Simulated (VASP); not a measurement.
**Au: single point with PBE**

Crystal: Au.

```xyz
1
Lattice="0.0000 2.0791 2.0791 2.0791 0.0000 2.0791 2.0791 2.0791 0.0000" Properties=species:S:1:pos:R:3 pbc="T T T"
Au    0.0000    0.0000    0.0000
```

```
Program             : VASP 6.6.1
Task                : single point
Functional          : PBE
Potentials or basis : VASP PAW PBE potentials, release 64 (Au)
Cutoff              : 500 eV
k mesh              : 18 × 18 × 18
Occupations         : gaussian, width 0.1 eV
Spin                : no spin polarisation
```

- Pressure: -0.3 GPa
- Band gap on the k mesh: zero (an odd number of electrons rules out a gap without spin polarisation)

Levels at points of the mesh, in eV from the Fermi level:
```csv
k point,band 4,band 5,band 6,band 7,band 8,band 9
"(0.00, 0.00, 0.00)",-4.37,-2.99,-2.99,14.63,18.32,18.32
"(0.50, 0.00, 0.00)",-1.90,-1.90,-0.66,2.84,14.07,16.78
"(0.50, 0.50, 0.00)",-1.60,-1.60,1.22,5.40,9.90,9.90
```

Wall time 30 s on 1 thread of Intel Xeon 8481C (shared host), peak memory 0.17 GiB.

Caveat: spin-orbit coupling is left out, which moves the levels of the heavy elements.
